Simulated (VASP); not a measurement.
# SnSe2 (P-3m1) in VASP: further runs

The runs below take SnSe2 through single point, with LDA, PBE.

Program: VASP 6.6.1. These are calculated values, not measurements. Logs are shortened: lines on timing, memory, paths and dates and some standing lists are left out, and cuts for length are marked.

### Step 1. The cell of the first run

The structure is trigonal, space group P-3m1 (No. 164). Conventional cell: a = 3.825 Å, b = 3.825 Å, c = 6.227 Å, α = 90.00°, β = 90.00°, γ = 120.00°. Sn (site symmetry -3m) has 6 Se at 2.71 Å within 3.6 Å. Within 3.6 Å of Se (site symmetry 3m) lie 3 Sn at 2.71 Å.

### Step 2. Single point, LDA

Contents of INCAR:

```
SYSTEM = SnSe2
PREC     = Accurate       ! precision mode
ENCUT    = 500            ! plane-wave cutoff, eV
EDIFF    = 1E-6           ! SCF threshold, eV
ISMEAR   = 0              ! smearing method
SIGMA    = 0.01           ! smearing width, eV
LREAL    = .FALSE.        ! projectors in reciprocal space
LASPH    = .TRUE.         ! aspherical terms in the spheres
NELM     = 120            ! most SCF steps
ALGO     = Normal         ! electronic algorithm
ISIF     = 2              ! what is computed and relaxed
LWAVE    = .FALSE.        ! write WAVECAR
LCHARG   = .FALSE.        ! write CHGCAR
NBANDS   = 20             ! bands
GGA_COMPAT= .FALSE.
```

Contents of KPOINTS:

```
Automatic mesh
0
G
  3 3 2
  0 0 0
```

Contents of POSCAR:

```
SnSe2
1.0
    3.8251638350      0.0000000000      0.0000000000
   -1.9125819175      3.3126890547      0.0000000000
    0.0000000000      0.0000000000      6.2270561801
Sn Se
1 2
Direct
    0.0000000000      0.0000000000      0.0000000000
    0.3333333333      0.6666666667      0.2530760414
    0.6666666667      0.3333333333      0.7469239586
```

Potentials or basis: VASP PAW LDA potentials, release 64 (Sn_d, Se).

On the command line:

```console
cat potpaw_LDA.64/Sn_d/POTCAR potpaw_LDA.64/Se/POTCAR > POTCAR
mpirun -np 1 vasp_std > vasp.out
```

OUTCAR:

```text
SYSTEM = SnSe2
   PREC = Accurate
   ENCUT = 500
   EDIFF = 1E-6
   ISMEAR = 0
   LREAL = .FALSE.
   LASPH = .TRUE.
   NELM = 120
   ISIF = 2

 ion  position               nearest neighbor table
   1  0.000  0.000  0.000-   2 2.71   3 2.71   2 2.71   3 2.71   3 2.71   2 2.71
   2  0.333  0.667  0.253-   1 2.71   1 2.71   1 2.71
   3  0.667  0.333  0.747-   1 2.71   1 2.71   1 2.71

  LATTYP: Found a hexagonal cell.
 ALAT       =     3.8251638350
 C/A-ratio  =     1.6279188157

  Lattice vectors:

 A1 = (   3.8251638350,   0.0000000000,   0.0000000000)
 A2 = (  -1.9125819175,   3.3126890547,   0.0000000000)
 A3 = (   0.0000000000,   0.0000000000,   6.2270561801)

Analysis of symmetry for initial positions (statically):
=====================================================================
 Subroutine PRICEL returns:
 Original cell was already a primitive cell.

 Routine SETGRP: Setting up the symmetry group for a
 hexagonal supercell.

 Subroutine GETGRP returns: Found 12 space group operations
 (whereof 12 operations were pure point group operations)
 out of a pool of 24 trial point group operations.

The static configuration has the point symmetry D_3d.

Analysis of symmetry for dynamics (positions and initial velocities):
=====================================================================
 Subroutine PRICEL returns:
 Original cell was already a primitive cell.

 Routine SETGRP: Setting up the symmetry group for a
 hexagonal supercell.

 Subroutine GETGRP returns: Found 12 space group operations
 (whereof 12 operations were pure point group operations)
 out of a pool of 24 trial point group operations.

The dynamic configuration has the point symmetry D_3d.

 Subroutine INISYM returns: Found 12 space group operations
 (whereof 12 operations are pure point group operations),
 and found     1 'primitive' translations

----------------------------------------------------------------------------------------

                                     Primitive cell

  volume of cell :      78.9066

  direct lattice vectors                    reciprocal lattice vectors
     3.825163835  0.000000000  0.000000000     0.261426711  0.150934782  0.000000000
    -1.912581918  3.312689055  0.000000000     0.000000000  0.301869564  0.000000000
     0.000000000  0.000000000  6.227056180     0.000000000  0.000000000  0.160589526

  length of vectors
     3.825163835  3.825163835  6.227056180     0.301869564  0.301869564  0.160589526

  position of ions in fractional coordinates (direct lattice)
     0.000000000  0.000000000  0.000000000
     0.333333333  0.666666667  0.253076041
     0.666666667  0.333333333  0.746923959

  ion indices of the primitive-cell ions
   primitive index   ion index
                 1           1
                 2           2
                 3           3

----------------------------------------------------------------------------------------

 KPOINTS: Automatic mesh

Automatic generation of k-mesh.
 Grid dimensions read from file:
 generate k-points for:    3    3    2

 Generating k-lattice:

  Cartesian coordinates                     Fractional coordinates (reciprocal lattice)
     0.087142237  0.050311594  0.000000000     0.333333333 -0.000000000  0.000000000
     0.000000000  0.100623188  0.000000000     0.000000000  0.333333333  0.000000000
     0.000000000  0.000000000  0.080294763     0.000000000  0.000000000  0.500000000

  Length of vectors
     0.100623188  0.100623188  0.080294763

  Shift w.r.t. Gamma in fractional coordinates (k-lattice)
     0.000000000  0.000000000  0.000000000

 Subroutine IBZKPT returns following result:
 ===========================================

 Found      6 irreducible k-points:

 Following reciprocal coordinates:
            Coordinates               Weight
  0.000000  0.000000  0.000000      1.000000
  0.333333 -0.000000  0.000000      6.000000
  0.333333  0.333333  0.000000      2.000000
  0.000000  0.000000  0.500000      1.000000
  0.333333 -0.000000  0.500000      6.000000
  0.333333  0.333333  0.500000      2.000000
   k-points           NKPTS =      6   k-points in BZ     NKDIM =      6   number of bands    NBANDS=     20
   number of dos      NEDOS =    301   number of ions     NIONS =      3
   total plane-waves  NPLWV =  37632
   dimension x,y,z NGX =    28 NGY =   28 NGZ =   48
   dimension x,y,z NGXF=    56 NGYF=   56 NGZF=   96
   ions per type =               1   2
   NGX,Y,Z   is equivalent  to a cutoff of  12.17, 12.17, 12.81 a.u.
   NGXF,Y,Z  is equivalent  to a cutoff of  24.34, 24.34, 25.63 a.u.
 SYSTEM =  SnSe2
   PREC   = accura    normal or accurate (medium, high low for compatibility)
   ISTART =      0    job   : 0-new  1-cont  2-samecut
   ICHARG =      2    charge: 1-file 2-atom 10-const
   ISPIN  =      1    spin polarized calculation?
   LNONCOLLINEAR =      F non collinear calculations
   LSORBIT =      F    spin-orbit coupling
   LASPH  =      T    aspherical Exc in radial PAW
   ENCUT  =  500.0 eV  36.75 Ry    6.06 a.u.   6.97  6.97 11.35*2*pi/ulx,y,z
   NELM   =    120;   NELMIN=  2; NELMDL= -5     # of ELM steps
   EDIFF  = 0.1E-05   stopping-criterion for ELM
   LREAL  =      F    real-space projection
   EDIFFG = 0.1E-04   stopping-criterion for IOM
   NSW    =      0    number of steps for IOM
   IBRION =     -1    ionic relax: 0-MD 1-quasi-New 2-CG
   NFREE  =      0    steps in history (QN), initial steepest desc. (CG)
   ISIF   =      2    stress and relaxation
   ISYM   =      2    0-nonsym 1-usesym 2-fastsym
   POTIM  = 0.5000    time-step for ionic-motion
   TEBEG  =    0.0;   TEEND  =   0.0 temperature during run
   PSTRESS=    0.0 pullay stress
   NELECT =      26.0000    total number of electrons
   NUPDOWN=      -1.0000    fix difference up-down
   EMIN   =  10.00;   EMAX   =-10.00  energy-range for DOS
   EFERMI =   0.00;   METHOD = LEGACY
   ISMEAR =     0;   SIGMA  =   0.01  broadening in eV -4-tet -1-fermi 0-gaus
   EFERMI_NEDOS =   21; number of points for ismear=-14 and -15
   IALGO  =     38    algorithm
   IMIX   =      4    mixing-type and parameters
     AMIX     =   0.40;   BMIX     =  1.00
     AMIX_MAG =   1.60;   BMIX_MAG =  1.00
  volume/ion in A,a.u.               =      26.30       177.50
  Fermi-wavevector in a.u.,A,eV,Ry     =   1.130737  2.136782 17.395936  1.278565
  Thomas-Fermi vector in A             =   2.267434
   LORBIT       =      0    0 simple, 1 ext, 2 COOP (PROOUT), +10 PAW based schemes
   GGA     = CA    functional components
   LHFCALC =     F    Hartree Fock is set to
   AEXX    =    0.0000 exact exchange contribution
   IVDW    =     0    specifies the selected vdW correction
   LEPSILON=     F    determine dielectric tensor
   LRPA    =     F    only Hartree local field effects (RPA)
 non-spin polarized calculation
 Gauss-broadening in eV      SIGMA  =   0.01
  energy-cutoff  :      500.00
  volume of cell :       78.91
 maximum number of plane-waves:      2016
 NGX is ok and might be reduce to    28
   NGX = 13   NGY = 13   NGZ = 23

 number of electron      26.0000000 magnetization

 Free energy of the ion-electron system (eV)
  ---------------------------------------------------
  ext. energy  EPLUGINS =         0.00000000
  ---------------------------------------------------
  free energy    TOTEN  =       -13.34381200 eV

  energy without entropy =      -13.34381200  energy(sigma->0) =      -13.34381200

 E-fermi :   3.9123     XC(G=0):  -9.6828

 val. band max:        3.8007650187   @ k =   0.0000   0.0000   0.5000
 cond. band min:       4.6996675760   @ k =   0.0000   0.0000   0.0000
 fundamental gap:      0.8989025573
 Fermi energy:         3.9122827129

 k-point     1 :       0.0000    0.0000    0.0000
  band No.  band energies     occupation
      1     -17.2987      2.00000
      2     -17.2987      2.00000
      3     -17.2789      2.00000
      4     -17.2573      2.00000
      5     -17.2573      2.00000
      6      -9.8979      2.00000
      7      -8.2415      2.00000
      8      -2.3181      2.00000
      9       3.3432      2.00000
     10       3.3432      2.00000
     11       3.6383      2.00000
     12       3.6383      2.00000
     13       3.7955      2.00000
     14       4.6997      0.00000
     15       6.7843      0.00000
     16       8.4230      0.00000
     17       8.4230      0.00000
     18      11.8357      0.00000
     19      12.8652      0.00000
     20      12.8656      0.00000

 k-point     2 :       0.3333   -0.0000    0.0000
  band No.  band energies     occupation
      1     -17.3406      2.00000
      2     -17.2866      2.00000
      3     -17.2749      2.00000
      4     -17.2499      2.00000
      5     -17.2374      2.00000
      6      -8.9137      2.00000
      7      -7.7783      2.00000
      8      -2.7235      2.00000
      9      -0.0808      2.00000
     10       1.0574      2.00000
     11       1.7264      2.00000
     12       3.2935      2.00000
     13       3.7669      2.00000
     14       5.2895      0.00000
     15       7.6453      0.00000
     16       9.1505      0.00000
     17       9.4845      0.00000
     18      10.2196      0.00000
     19      12.7219      0.00000
     20      13.4759      0.00000

 k-point     3 :       0.3333    0.3333    0.0000
  band No.  band energies     occupation
      1     -17.3215      2.00000
      2     -17.3215      2.00000
      3     -17.2494      2.00000
      4     -17.2494      2.00000
      5     -17.2477      2.00000
      6      -7.8634      2.00000
      7      -7.8634      2.00000
      8      -3.5132      2.00000
      9       0.3204      2.00000
     10       0.3204      2.00000
     11       0.6401      2.00000
     12       2.3362      2.00000
     13       2.3362      2.00000
     14       5.0150      0.00000
     15      10.1245      0.00000
     16      10.1245      0.00000
     17      10.8357      0.00000
     18      11.2743      0.00000
     19      12.2899      0.00000
     20      12.2899      0.00000

 k-point     4 :       0.0000    0.0000    0.5000
  band No.  band energies     occupation
      1     -17.2987      2.00000
      2     -17.2987      2.00000
      3     -17.2788      2.00000
      4     -17.2572      2.00000
      5     -17.2572      2.00000
      6      -9.7166      2.00000
      7      -8.5868      2.00000
      8      -1.4495      2.00000
      9       1.7498      2.00000
     10       3.2457      2.00000
     11       3.2457      2.00000
     12       3.8008      2.00000
     13       3.8008      2.00000
     14       6.2147      0.00000
     15       6.6835      0.00000
     16       8.1587      0.00000
     17       8.1587      0.00000
     18      11.6839      0.00000
     19      12.2900      0.00000
     20      12.2900      0.00000

 k-point     5 :       0.3333   -0.0000    0.5000
  band No.  band energies     occupation
      1     -17.3408      2.00000
      2     -17.2866      2.00000
      3     -17.2749      2.00000
      4     -17.2497      2.00000
      5     -17.2374      2.00000
      6      -8.7616      2.00000
      7      -7.9928      2.00000
      8      -2.7167      2.00000
      9      -0.1821      2.00000
     10       1.8967      2.00000
     11       1.9455      2.00000
     12       2.7125      2.00000
     13       3.4057      2.00000
     14       4.9462      0.00000
     15       8.1446      0.00000
     16       9.1176      0.00000
     17       9.7337      0.00000
     18      10.0760      0.00000
     19      13.3048      0.00000
     20      13.5540      0.00000

 k-point     6 :       0.3333    0.3333    0.5000
  band No.  band energies     occupation
      1     -17.3216      2.00000
      2     -17.3216      2.00000
      3     -17.2494      2.00000
      4     -17.2494      2.00000
      5     -17.2476      2.00000
      6      -7.8505      2.00000
      7      -7.8505      2.00000
      8      -3.4490      2.00000
      9      -0.1962      2.00000
     10      -0.1962      2.00000
     11       0.2554      2.00000
     12       3.5200      2.00000
     13       3.5200      2.00000
     14       6.1512      0.00000
     15       8.2644      0.00000
     16       8.2644      0.00000
     17       9.7590      0.00000
     18      11.9694      0.00000
     19      12.9442      0.00000
     20      12.9654      0.00000

------------------------ aborting loop because EDIFF is reached ----------------------------------------

  FORCE on cell =-STRESS in cart. coord.  units (eV):
  Direction    XX          YY          ZZ          XY          YZ          ZX
  --------------------------------------------------------------------------------------
  -------------------------------------------------------------------------------------
  Total        0.5717900      0.5717900     -1.4078829      0.0000000      0.0000000      0.0000000
  in kB       11.6100371     11.6100371    -28.5866730      0.0000000      0.0000000      0.0000000
  external PRESSURE =      -1.7888663 kB  Pullay stress =       0.0000000 kB

 VOLUME and BASIS-vectors are now :
 -----------------------------------------------------------------------------
  energy-cutoff  :      500.00
  volume of cell :       78.91
      direct lattice vectors                 reciprocal lattice vectors
     3.825163835  0.000000000  0.000000000     0.261426711  0.150934782  0.000000000
    -1.912581918  3.312689055  0.000000000     0.000000000  0.301869564  0.000000000
     0.000000000  0.000000000  6.227056180     0.000000000  0.000000000  0.160589526

 POSITION                                       TOTAL-FORCE (eV/Angst)
 -----------------------------------------------------------------------------------
      0.00000      0.00000      0.00000         0.000000      0.000000      0.000000
     -0.00000      2.20846      1.57592        -0.000000      0.000000     -0.097837
      1.91258      1.10423      4.65114         0.000000     -0.000000      0.097837
 -----------------------------------------------------------------------------------
    total drift:                                0.000000     -0.000000      0.000000

  FREE ENERGIE OF THE ION-ELECTRON SYSTEM (eV)
  ---------------------------------------------------
  free  energy   TOTEN  =       -13.3438120018 eV

  energy  without entropy=      -13.3438120018  energy(sigma->0) =      -13.34381200
```

Wall time 6.9 s (1 thread of Intel Xeon (Emerald Rapids), shared host); peak memory 0.16 GiB.

What came out:

* Free energy: -13.3438 eV
* Pressure: -0.2 GPa
* Largest force: 0.098 eV/Å
* Band gap on the k mesh: 0.90 eV (least direct gap 0.90 eV)

Forces in eV/Å, atoms in the order of the input:
```
Sn   0.000  0.000  0.000
Se   0.000  0.000 -0.098
Se   0.000  0.000  0.098
```

Stress tensor (GPa, compression positive):
```
 1.16  0.00  0.00
 0.00  1.16  0.00
 0.00  0.00 -2.86
```

Caveat: the k points lie up to 0.63 Å⁻¹ apart; spin-orbit coupling is left out, which moves the levels of the heavy elements.

### Step 3. Single point, PBE

Contents of INCAR:

```
SYSTEM = SnSe2
PREC = Accurate
ENCUT = 500
EDIFF = 1E-6
ISMEAR = 0
SIGMA = 0.01
LREAL = .False.
LASPH = .True.
NELM = 120
ALGO = Normal
ISIF = 2
LWAVE = .False.
LCHARG = .True.
GGA = PE
LELF = .True.
LVHAR = .True.
NBANDS = 20
GGA_COMPAT = .False.
```

Contents of KPOINTS:

```
Automatic mesh
0
Gamma
  6 6 2
  0 0 0
```

POSCAR is that of step 2.

Potentials or basis: VASP PAW PBE potentials, release 64 (Sn_d, Se).

On the command line:

```console
cat potpaw_PBE.64/Sn_d/POTCAR potpaw_PBE.64/Se/POTCAR > POTCAR
mpirun -np 1 vasp_std > vasp.out
```

Wall time 35 s (1 thread of Intel Xeon (Emerald Rapids), shared host); peak memory 0.19 GiB.

Results (log left out):

| Item | Value |
| --- | --- |
| Free energy | -11.8198 eV |
| Pressure | 3.0 GPa |
| Largest force | 0.263 eV/Å |
| Band gap on the k mesh | 0.79 eV (least direct gap 1.12 eV) |

Forces on the atoms (eV/Å):
```
Sn   0.000  0.000  0.000
Se   0.000  0.000  0.263
Se   0.000  0.000 -0.263
```

Stress tensor (GPa, compression positive):
```
3.03 0.00 0.00
0.00 3.03 0.00
0.00 0.00 2.86
```

Levels at points of the mesh, in eV from the valence-band top:
```csv
k point,band 10,band 11,band 12,band 13,band 14,band 15,band 16,band 17
"(0.00, 0.00, 0.00)",-0.52,-0.25,-0.25,-0.07,1.05,3.11,4.70,4.70
"(0.50, 0.00, 0.00)",-2.84,-2.42,-1.20,-0.22,1.20,3.80,5.37,5.43
"(0.00, 0.00, 0.50)",-0.61,-0.61,-0.09,-0.09,2.49,3.03,4.44,4.44
"(0.50, 0.00, 0.50)",-2.25,-1.94,-0.78,-0.61,0.79,4.22,4.78,5.85
```

Caveat: the k points lie up to 0.50 Å⁻¹ apart; semilocal functionals underestimate gaps, and a narrow one can read as zero; spin-orbit coupling is left out, which moves the levels of the heavy elements; this functional lacks dispersion, which binds layers or chains, so the pressure and a relaxed spacing across them are unreliable. A k mesh can miss the band edges.

### Step 4. Single point, PBE

Contents of INCAR:

```
PREC = Accurate ; ENCUT = 500
EDIFF = 1E-6 ; ISMEAR = 0
SIGMA = 0.01 ; LREAL = F
LASPH = T ; NELM = 120
ALGO = Normal ; ISIF = 2
LWAVE = F ; LCHARG = T
GGA = PE ; LELF = T
LVHAR = T ; NBANDS = 20
GGA_COMPAT = F
```

Contents of KPOINTS:

```
regular mesh
0
Gamma
  6 6 2
```

POSCAR is that of step 3.

On the command line:

```console
cat potpaw_PBE.64/Sn_d/POTCAR potpaw_PBE.64/Se/POTCAR > POTCAR
mpirun -np 1 vasp_std > vasp.out
```

It took 18 s on 1 thread of Intel Xeon (Emerald Rapids), shared host; peak memory 0.19 GiB.

Results (log left out):

| Item | Value |
| --- | --- |
| Free energy | -11.8198 eV |
| Pressure | 3.0 GPa |
| Largest force | 0.263 eV/Å |
| Band gap on the k mesh | 0.79 eV (least direct gap 1.12 eV) |

Forces in eV/Å, atoms in the order of the input:
```
Sn   0.000  0.000  0.000
Se   0.000  0.000  0.263
Se   0.000  0.000 -0.263
```

Stress tensor (GPa, compression positive):
```
3.03 0.00 0.00
0.00 3.03 0.00
0.00 0.00 2.86
```

Levels at points of the mesh, in eV from the valence-band top:
| k point | band 9 | band 10 | band 11 | band 12 | band 13 | band 14 | band 15 | band 16 | band 17 | band 18 |
| --- | --- | --- | --- | --- | --- | --- | --- | --- | --- | --- |
| (0.00, 0.00, 0.00) | -0.52 | -0.52 | -0.25 | -0.25 | -0.07 | 1.05 | 3.11 | 4.70 | 4.70 | 8.09 |
| (0.50, 0.00, 0.00) | -4.27 | -2.84 | -2.42 | -1.20 | -0.22 | 1.20 | 3.80 | 5.37 | 5.43 | 6.93 |
| (0.00, 0.00, 0.50) | -2.04 | -0.61 | -0.61 | -0.09 | -0.09 | 2.49 | 3.03 | 4.44 | 4.44 | 7.98 |
| (0.50, 0.00, 0.50) | -4.72 | -2.25 | -1.94 | -0.78 | -0.61 | 0.79 | 4.22 | 4.78 | 5.85 | 6.18 |

Caveat: the k points lie up to 0.50 Å⁻¹ apart; semilocal functionals underestimate gaps, and a narrow one can read as zero; spin-orbit coupling is left out, which moves the levels of the heavy elements; this functional lacks dispersion, which binds layers or chains, so the pressure and a relaxed spacing across them are unreliable.
